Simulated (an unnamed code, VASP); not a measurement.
**Co: VASP beside the unnamed code**

```
CELL_PARAMETERS angstrom
-2.25162 2.25162 1.19429
2.25162 -2.25162 1.19429
2.25162 2.25162 -1.19429
ATOMIC_POSITIONS crystal
Co 0.00000 0.00000 0.00000
Co 0.75000 0.25000 0.50000
```

Alike in both runs: functional PBE; k mesh 8 × 8 × 8; occupations gaussian, width 0.1 eV; collinear spin.

The unnamed code relaxed the structure, and its values are those at the end. VASP's run is a single point on that final structure, the one shown.

```csv
,VASP,unnamed code
version,VASP 6.6.1,unnamed code
potentials or method,"VASP PAW PBE potentials, release 64 (Co_sv)","scalar-relativistic, plane waves, PAW"
plane-wave cutoff (eV),690,420
valence electrons in the cell,34,34
```

```tsv
	VASP	unnamed code	unnamed code less VASP
gap on the k mesh at the Fermi level (eV)	none	none	-
pressure (GPa)	-1.2	0.0	+1.19
net moment per atom (μB)	1.81	1.81	+0.001
size of the moment on the site where the two differ most (μB)	1.83	1.84	+0.014
```

Site moments also hang on the region over which each program counts them. A gap of «none» marks a metal or a gap that the smearing closes.

The k mesh is coarse, so the values compare programs but aren't converged.
